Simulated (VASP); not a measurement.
NbTe, 2 atoms in the cell. It takes space group Fm-3m (No. 225, cubic). Conventional cell: a = 5.687 Å, b = 5.687 Å, c = 5.687 Å, α = 90.00°, β = 90.00°, γ = 90.00°. Nb (site symmetry m-3m) has 6 Te at 2.84 Å within 3.7 Å. Within 3.7 Å of Te (site symmetry m-3m) lie 6 Nb at 2.84 Å. The cell was generated, and may not be a known phase.

```yaml
Program: VASP 6.6.1
Task: single point
Functional: PBE
Potentials_or_basis: VASP PAW PBE potentials, release 64 (Nb_sv, Te)
Cutoff: 500 eV
k_mesh: 6 × 6 × 6
Occupations: gaussian, width 0.1 eV
Spin: no spin polarisation
Dipole_correction: no
Further_INCAR_settings: ALGO = Normal; EDIFF = 1e-06; NBANDS = 16
```

Potentials or basis: VASP PAW PBE potentials, release 64 (Nb_sv, Te).

The run is started by

```console
$ cat potpaw_PBE.64/Nb_sv/POTCAR potpaw_PBE.64/Te/POTCAR > POTCAR
$ mpirun -np 1 vasp_std > vasp.out
```

Hardware: 1 thread of Intel Xeon 8481C, with other jobs on the host.

**Question.** Estimate the wall time of this run.

**Answer.** Wall time 14 s on 1 thread of Intel Xeon 8481C, with other jobs on the host, peak memory 0.17 GiB. Counts: scf iterations 13, k points 16.
